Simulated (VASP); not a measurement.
Input of a VASP 6.6.1 run:

INCAR

```
SYSTEM = Fe
  PREC = Accurate
  ENCUT = 520
  EDIFF = 1E-6
  ISMEAR = 0
  SIGMA = 0.05
  LREAL = .False.
  LASPH = .True.
  NELM = 80
  ALGO = Normal
  ISIF = 2
  LWAVE = .False.
  LCHARG = .False.
  GGA = PE
  NBANDS = 10
```

File KPOINTS:

```
regular mesh
0
Gamma
  22 22 22
  0 0 0
```

File POSCAR:

```
Fe
1.0
   -1.4430000000      1.4430000000      1.4430000000
    1.4430000000     -1.4430000000      1.4430000000
    1.4430000000      1.4430000000     -1.4430000000
Fe
1
Direct
    0.0000000000      0.0000000000      0.0000000000
```

Potentials or basis: VASP PAW PBE potentials, release 64 (Fe).

Run with:

```bash
$ cat potpaw_PBE.64/Fe/POTCAR > POTCAR
$ mpirun -np 1 vasp_std > vasp.out
```

Question: Estimate the band gap on the k mesh.

Answer: Zero (band 4 reaches 6.15 eV, above the bottom of band 5 at 4.44 eV).

Question: Estimate the pressure.

Answer: -26.9 GPa.

Caveat: the run has no spin polarisation. Spin polarisation is off, so any magnetic state and its effect on volume and gap are missing.

Cost: the PBE single point behind this took 29 s on one MPI rank of AMD EPYC 7R13 (Zen 3). The host was shared with other jobs, which can slow a run.
